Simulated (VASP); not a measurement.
# MoS2 (Pm) in VASP: single point with PBEsol

Aim: the single point of MoS2 with PBEsol.

Everything below comes from runs of VASP 6.6.1. Logs are shortened: lines on timing, memory, paths and dates and some standing lists are left out, and cuts for length are marked.

**1. The cell of the first run**

The structure is monoclinic, space group Pm (No. 6). Conventional cell: a = 3.141 Å, b = 12.579 Å, c = 3.141 Å, α = 90.00°, β = 120.00°, γ = 90.00°. Within 3.2 Å of Mo (site symmetry m) lie 6 S at 2.36 to 2.42 Å and 6 Mo at 3.14 Å. Within 3.2 Å of Mo (site symmetry m) lie 6 S at 2.39 Å and 6 Mo at 3.14 Å. Within 3.2 Å of S (site symmetry 1) lie 3 Mo at 2.39 Å and 7 S at 3.12 to 3.14 Å. S (site symmetry 1) has 3 Mo at 2.36 to 2.42 Å and 7 S at 3.12 to 3.14 Å within 3.2 Å.

**2. Single point, PBEsol (atom 1 (Mo) moved -0.050 Å towards its neighbour atom 1 (Mo) at 3.141 Å)**

The input, INCAR:

```
  ALGO = Normal
  EDIFF = 1E-6
  ENCUT = 520
  GGA = PS
  ISIF = 2
  ISMEAR = 0
  LASPH = True
  LCHARG = False
  LREAL = False
  LWAVE = False
  NBANDS = 35
  NELM = 100
  PREC = Accurate
  SIGMA = 0.05
```

The input, KPOINTS:

```
k-points
0
Gamma
  12 12 2
```

The input, POSCAR:

```
MoS2
1.0
    3.1414322073      0.0000000000      0.0000000000
   -1.5707161036      2.7205600958      0.0000000000
    0.0000000000      0.0000000000     12.5788196111
Mo S
2 4
Direct
    0.3492496405      0.6825829738      0.2500000000
    0.6666666667      0.3333333333      0.7500000000
    0.3333333333      0.6666666667      0.6260538431
    0.6666666667      0.3333333333      0.1260538431
    0.3333333333      0.6666666667      0.8739461569
    0.6666666667      0.3333333333      0.3739461569
```

Potentials or basis: VASP PAW PBE potentials, release 64 (Mo_sv, S).

Run with:

```bash
cat potpaw_PBE.64/Mo_sv/POTCAR potpaw_PBE.64/S/POTCAR > POTCAR
mpirun -np 1 vasp_std > vasp.out
```

OUTCAR:

```text
EDIFF = 1E-6
   ENCUT = 520
   GGA = PS
   ISIF = 2
   ISMEAR = 0
   LASPH = True
   LREAL = False
   NELM = 100
   PREC = Accurate

 ion  position               nearest neighbor table
   1  0.349  0.683  0.250-   4 2.36   6 2.36   4 2.39   6 2.39   4 2.42   6 2.42
   2  0.667  0.333  0.750-   3 2.39   5 2.39   3 2.39   5 2.39   3 2.39   5 2.39
   3  0.333  0.667  0.626-   2 2.39   2 2.39   2 2.39
   4  0.667  0.333  0.126-   1 2.36   1 2.39   1 2.42
   5  0.333  0.667  0.874-   2 2.39   2 2.39   2 2.39
   6  0.667  0.333  0.374-   1 2.36   1 2.39   1 2.42

  LATTYP: Found a hexagonal cell.
 ALAT       =     3.1414322073
 C/A-ratio  =     4.0041671381

  Lattice vectors:

 A1 = (   3.1414322073,   0.0000000000,   0.0000000000)
 A2 = (  -1.5707161036,   2.7205600958,   0.0000000000)
 A3 = (   0.0000000000,   0.0000000000,  12.5788196111)

Analysis of symmetry for initial positions (statically):
=====================================================================
 Subroutine PRICEL returns:
 Original cell was already a primitive cell.

 Routine SETGRP: Setting up the symmetry group for a
 hexagonal supercell.

 Subroutine GETGRP returns: Found  2 space group operations
 (whereof  1 operations were pure point group operations)
 out of a pool of 24 trial point group operations.

The static configuration has the point symmetry C_1 .
 The point group associated with its full space group is C_1h.

Analysis of symmetry for dynamics (positions and initial velocities):
=====================================================================
 Subroutine PRICEL returns:
 Original cell was already a primitive cell.

 Routine SETGRP: Setting up the symmetry group for a
 hexagonal supercell.

 Subroutine GETGRP returns: Found  2 space group operations
 (whereof  1 operations were pure point group operations)
 out of a pool of 24 trial point group operations.

The dynamic configuration has the point symmetry C_1 .
 The point group associated with its full space group is C_1h.

 Subroutine INISYM returns: Found  2 space group operations
 (whereof  1 operations are pure point group operations),
 and found     1 'primitive' translations

----------------------------------------------------------------------------------------

                                     Primitive cell

  volume of cell :     107.5043

  direct lattice vectors                    reciprocal lattice vectors
     3.141432207  0.000000000  0.000000000     0.318326144  0.183785685  0.000000000
    -1.570716104  2.720560096  0.000000000     0.000000000  0.367571369  0.000000000
     0.000000000  0.000000000 12.578819611     0.000000000  0.000000000  0.079498715

  length of vectors
     3.141432207  3.141432207 12.578819611     0.367571369  0.367571369  0.079498715

  position of ions in fractional coordinates (direct lattice)
     0.349249640  0.682582974  0.250000000
     0.666666667  0.333333333  0.750000000
     0.333333333  0.666666667  0.626053843
     0.666666667  0.333333333  0.126053843
     0.333333333  0.666666667  0.873946157
     0.666666667  0.333333333  0.373946157

  ion indices of the primitive-cell ions
   primitive index   ion index
                 1           1
                 2           2
                 3           3
                 4           4
                 5           5
                 6           6

----------------------------------------------------------------------------------------

 KPOINTS: k-points

Automatic generation of k-mesh.
 Grid dimensions read from file:
 generate k-points for:   12   12    2

 Generating k-lattice:

  Cartesian coordinates                     Fractional coordinates (reciprocal lattice)
     0.026527179  0.015315474  0.000000000     0.083333333  0.000000000  0.000000000
     0.000000000  0.030630947  0.000000000     0.000000000  0.083333333  0.000000000
     0.000000000  0.000000000  0.039749358     0.000000000  0.000000000  0.500000000

  Length of vectors
     0.030630947  0.030630947  0.039749358

  Shift w.r.t. Gamma in fractional coordinates (k-lattice)
     0.000000000  0.000000000  0.000000000

 Subroutine IBZKPT returns following result:
 ===========================================

 Found    148 irreducible k-points:

 Following reciprocal coordinates:
            Coordinates               Weight
  0.000000  0.000000  0.000000      1.000000
  0.083333  0.000000  0.000000      2.000000
  0.000000  0.083333  0.000000      2.000000
 -0.083333  0.083333  0.000000      2.000000
  0.166667  0.000000  0.000000      2.000000
  0.000000  0.166667  0.000000      2.000000
[... 16 lines left out ...]
  0.166667  0.083333  0.000000      2.000000
 -0.083333  0.250000  0.000000      2.000000
 [... further k-points ...]
   k-points           NKPTS =    148   k-points in BZ     NKDIM =    148   number of bands    NBANDS=     35
   number of dos      NEDOS =    301   number of ions     NIONS =      6
   total plane-waves  NPLWV =  55296
   dimension x,y,z NGX =    24 NGY =   24 NGZ =   96
   dimension x,y,z NGXF=    48 NGYF=   48 NGZF=  192
   ions per type =               2   4
   NGX,Y,Z   is equivalent  to a cutoff of  12.70, 12.70, 12.69 a.u.
   NGXF,Y,Z  is equivalent  to a cutoff of  25.40, 25.40, 25.38 a.u.
 SYSTEM =  unknown system
   PREC   = accura    normal or accurate (medium, high low for compatibility)
   ISTART =      0    job   : 0-new  1-cont  2-samecut
   ICHARG =      2    charge: 1-file 2-atom 10-const
   ISPIN  =      1    spin polarized calculation?
   LNONCOLLINEAR =      F non collinear calculations
   LSORBIT =      F    spin-orbit coupling
   LASPH  =      T    aspherical Exc in radial PAW
   ENCUT  =  520.0 eV  38.22 Ry    6.18 a.u.   5.84  5.84 23.39*2*pi/ulx,y,z
   NELM   =    100;   NELMIN=  2; NELMDL= -5     # of ELM steps
   EDIFF  = 0.1E-05   stopping-criterion for ELM
   LREAL  =      F    real-space projection
   EDIFFG = 0.1E-04   stopping-criterion for IOM
   NSW    =      0    number of steps for IOM
   IBRION =     -1    ionic relax: 0-MD 1-quasi-New 2-CG
   NFREE  =      0    steps in history (QN), initial steepest desc. (CG)
   ISIF   =      2    stress and relaxation
   ISYM   =      2    0-nonsym 1-usesym 2-fastsym
   POTIM  = 0.5000    time-step for ionic-motion
   TEBEG  =    0.0;   TEEND  =   0.0 temperature during run
   PSTRESS=    0.0 pullay stress
   NELECT =      52.0000    total number of electrons
   NUPDOWN=      -1.0000    fix difference up-down
   EMIN   =  10.00;   EMAX   =-10.00  energy-range for DOS
   EFERMI =   0.00;   METHOD = LEGACY
   ISMEAR =     0;   SIGMA  =   0.05  broadening in eV -4-tet -1-fermi 0-gaus
   EFERMI_NEDOS =   21; number of points for ismear=-14 and -15
   IALGO  =     38    algorithm
   IMIX   =      4    mixing-type and parameters
     AMIX     =   0.40;   BMIX     =  1.00
     AMIX_MAG =   1.60;   BMIX_MAG =  1.00
  volume/ion in A,a.u.               =      17.92       120.91
  Fermi-wavevector in a.u.,A,eV,Ry     =   1.285091  2.428470 22.469472  1.651460
  Thomas-Fermi vector in A             =   2.417246
   LORBIT       =      0    0 simple, 1 ext, 2 COOP (PROOUT), +10 PAW based schemes
   GGA     = PS    functional components
   LHFCALC =     F    Hartree Fock is set to
   AEXX    =    0.0000 exact exchange contribution
   IVDW    =     0    specifies the selected vdW correction
   LEPSILON=     F    determine dielectric tensor
   LRPA    =     F    only Hartree local field effects (RPA)
 non-spin polarized calculation
 Gauss-broadening in eV      SIGMA  =   0.05
  energy-cutoff  :      520.00
  volume of cell :      107.50
 maximum number of plane-waves:      2922
   NGX = 11   NGY = 11   NGZ = 47

 number of electron      52.0000002 magnetization

 Free energy of the ion-electron system (eV)
  ---------------------------------------------------
  ext. energy  EPLUGINS =         0.00000000
  ---------------------------------------------------
  free energy    TOTEN  =       -46.87954257 eV

  energy without entropy =      -46.87954257  energy(sigma->0) =      -46.87954257

 E-fermi :   7.5135     XC(G=0): -10.9248

 val. band max:        7.2586570680   @ k =   0.0000   0.0000   0.0000
 cond. band min:       8.2306178135   @ k =  -0.3333   0.1667   0.0000
 fundamental gap:      0.9719607454
 Fermi energy:         7.5135420594

 k-point     1 :       0.0000    0.0000    0.0000
  band No.  band energies     occupation
      1     -54.0230      2.00000
      2     -54.0208      2.00000
      3     -28.2347      2.00000
      4     -28.2344      2.00000
      5     -27.9777      2.00000
      6     -27.9719      2.00000
[... 27 lines left out ...]
     34       9.9600      0.00000
     35      12.9696      0.00000

 k-point     2 :       0.0833    0.0000    0.0000
  band No.  band energies     occupation
      1     -54.0200      2.00000
      2     -54.0178      2.00000
      3     -28.2289      2.00000
      4     -28.2286      2.00000
      5     -28.0016      2.00000
      6     -27.9935      2.00000
[... 27 lines left out ...]
     34       9.9790      0.00000
     35      13.4741      0.00000

 k-point     3 :       0.0000    0.0833    0.0000
  band No.  band energies     occupation
      1     -54.0200      2.00000
      2     -54.0177      2.00000
      3     -28.2287      2.00000
      4     -28.2286      2.00000
      5     -28.0071      2.00000
      6     -28.0017      2.00000
[... 27 lines left out ...]
     34       9.8342      0.00000
     35      13.4789      0.00000
[... 723 lines left out ...]
 k-point    23 :       0.1667    0.0833    0.0000
  band No.  band energies     occupation
      1     -54.0045      2.00000
      2     -54.0024      2.00000
      3     -28.1991      2.00000
      4     -28.1985      2.00000
      5     -28.1462      2.00000
      6     -28.1401      2.00000
[... 27 lines left out ...]
     34      10.7510      0.00000
     35      15.0161      0.00000

 k-point    24 :      -0.0833    0.2500    0.0000
  band No.  band energies     occupation
      1     -54.0045      2.00000
      2     -54.0022      2.00000
      3     -28.1985      2.00000
      4     -28.1981      2.00000
      5     -28.1544      2.00000
      6     -28.1463      2.00000
[... 27 lines left out ...]
     34      10.7049      0.00000
     35      15.0040      0.00000

 [... further k-points ...]
[... 5 lines left out ...]
  --------------------------------------------------------------------------------------
  -------------------------------------------------------------------------------------
  Total       -0.2776580      0.3063473      0.0458023     -0.1750022      0.0000000      0.0000000
  in kB       -4.1380418      4.5656096      0.6826083     -2.6081233      0.0000000      0.0000000
  external PRESSURE =       0.3700587 kB  Pullay stress =       0.0000000 kB

 VOLUME and BASIS-vectors are now :
 -----------------------------------------------------------------------------
  energy-cutoff  :      520.00
  volume of cell :      107.50
      direct lattice vectors                 reciprocal lattice vectors
     3.141432207  0.000000000  0.000000000     0.318326144  0.183785685  0.000000000
    -1.570716104  2.720560096  0.000000000     0.000000000  0.367571369  0.000000000
     0.000000000  0.000000000 12.578819611     0.000000000  0.000000000  0.079498715

 POSITION                                       TOTAL-FORCE (eV/Angst)
 -----------------------------------------------------------------------------------
      0.02500      1.85701      3.14470        -0.511969     -0.910018      0.000000
      1.57072      0.90685      9.43411         0.000699      0.001142      0.000000
     -0.00000      1.81371      7.87502         0.000623      0.001220     -0.000635
      1.57072      0.90685      1.58561         0.255012      0.453218     -0.030521
     -0.00000      1.81371     10.99321         0.000623      0.001220      0.000635
      1.57072      0.90685      4.70380         0.255012      0.453218      0.030521
 -----------------------------------------------------------------------------------
    total drift:                                0.000055      0.000100     -0.000000

  FREE ENERGIE OF THE ION-ELECTRON SYSTEM (eV)
  ---------------------------------------------------
  free  energy   TOTEN  =       -46.8795425727 eV

  energy  without entropy=      -46.8795425727  energy(sigma->0) =      -46.87954257
```

Wall time 11 min (1 thread of AMD EPYC (Zen 3), shared host); peak memory 0.5 GiB.

What came out:

* Free energy: -46.8795 eV
* Pressure: 0.0 GPa
* Largest force: 1.044 eV/Å
* Band gap on the k mesh: 0.97 eV (least direct gap 1.74 eV)

Forces in eV/Å, atoms in the order of the input:
```
Mo  -0.512 -0.910  0.000
Mo   0.001  0.001  0.000
S    0.001  0.001 -0.001
S    0.255  0.453 -0.031
S    0.001  0.001  0.001
S    0.255  0.453  0.031
```

Levels at points of the mesh, in eV from the valence-band top:
```csv
k point,band 22,band 23,band 24,band 25,band 26,band 27,band 28,band 29,band 30,band 31
"(0.00, 0.00, 0.00)",-2.04,-1.81,-1.31,-1.13,0.00,2.04,2.30,2.30,2.43,2.54
"(0.50, 0.00, 0.00)",-2.40,-1.58,-1.43,-1.29,-1.14,1.81,1.87,2.20,2.46,2.93
"(0.00, 0.50, 0.00)",-2.48,-1.56,-1.44,-1.31,-1.24,1.78,1.83,2.19,2.45,3.07
"(0.50, 0.50, 0.00)",-2.45,-1.62,-1.45,-1.28,-1.13,1.80,1.84,2.20,2.45,2.98
"(0.00, 0.00, 0.50)",-2.05,-2.05,-1.81,-0.29,-0.29,2.04,2.29,2.30,2.46,2.53
"(0.50, 0.00, 0.50)",-2.48,-1.53,-1.48,-1.27,-1.15,1.82,1.86,2.33,2.34,3.18
"(0.00, 0.50, 0.50)",-2.56,-1.51,-1.48,-1.29,-1.26,1.78,1.82,2.33,2.33,3.35
"(0.50, 0.50, 0.50)",-2.56,-1.59,-1.48,-1.27,-1.14,1.82,1.82,2.33,2.34,3.23
```

Caveat: the cell differs from its parent crystal (atom 1 (Mo) moved -0.050 Å towards its neighbour atom 1 (Mo) at 3.141 Å); the PAW data sets were made with another functional, which shifts forces and pressure a little; this functional lacks dispersion, which binds layers or chains, so the pressure and a relaxed spacing across them are unreliable. A k mesh can miss the band edges.
